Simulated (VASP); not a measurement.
Crystal: Cr.

```xyz
1
Lattice="3.8493 0.0000 0.0001 -1.9246 3.3336 -0.0001 -1.9246 1.1112 0.8504" Properties=species:S:1:pos:R:3 pbc="T T T"
Cr    0.0000    0.0000    0.0000
```

Base run:

```yaml
Program: VASP 6.6.1
Functional: r2SCAN
Potentials_or_basis: VASP PAW PBE potentials, release 64 (Cr_pv)
Cutoff: 520 eV
k_mesh: 9 × 9 × 39
Occupations: tetrahedron
Spin: no spin polarisation
```

Its results: band gap on the k mesh zero (band 6 reaches 13.78 eV, above the bottom of band 7 at 11.12 eV); pressure 13.3 GPa.

Task: The run is repeated on the same cell with these changes: occupations from tetrahedron to gaussian, width 0.1 eV. What comes out?

Result: Band gap on the k mesh zero (band 6 reaches 13.80 eV, above the bottom of band 7 at 11.14 eV); pressure 12.7 GPa.

Caveats: the PAW data sets were made with another functional, which shifts forces and pressure a little; the run has no spin polarisation; tetrahedron occupations give inexact forces and stress in metals (some runs).

Cost: of two timed runs behind this (r2SCAN single point), the shorter took 10 min of wall time and the longer 12 min, on one MPI rank of Intel Xeon 6975P-C. Launch command: `mpirun -np 1 vasp_std > vasp.out`. The hosts were shared with other jobs.
